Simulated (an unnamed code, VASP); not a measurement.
## One calculation of SiO2, two programs

```
CELL_PARAMETERS angstrom
4.15515 0.00000 0.00000
0.00000 4.15515 0.00000
0.00000 0.00000 2.40580
ATOMIC_POSITIONS crystal
Si 0.50000 0.50000 0.50000
Si 0.00000 0.00000 0.00000
O 0.69443 0.69443 0.00000
O 0.19443 0.80557 0.50000
O 0.30557 0.30557 0.00000
O 0.80557 0.19443 0.50000
```

Alike in both runs: task single point; functional LDA; k mesh 6 × 6 × 8; occupations gaussian, width 0.05 eV; no spin polarisation.

```csv
,VASP,unnamed code
version,VASP 6.6.1,unnamed code
potentials or method,"VASP PAW LDA potentials, release 64 (Si, O_h), cutoff 910 eV","scalar-relativistic, plane waves, PAW"
valence electrons in the cell,32,32
```

```tsv
	VASP	unnamed code	unnamed code less VASP
gap on the k mesh at the Fermi level (eV)	7.86	7.85	-0.015
least direct gap on the mesh (eV)	7.86	7.85	-0.015
rms of the force components (eV/Å)	0.294	0.274	-0.0202
```

LDA's correlation is that of Perdew and Zunger in VASP and of Perdew and Wang (1992) in the unnamed code. Atom by atom the forces differ by 0.020 eV/Å (rms over components).

Noted on VASP's run: the cutoff is short for stress, so the pressure is rough.

Cost of the runs:

- unnamed code: 5.2 s of wall time on 2 threads of an Arm Neoverse N1, started by `dft run input.yaml --threads 2 --pin off --max-ram 4096MiB --backend cpu --events-out ev --progress --plain --runs-dir out`.

Each run was timed once on a shared host, so it is rough. A time includes anything else that the run computed. The unnamed code was a development build. These times show the scale of the cost.
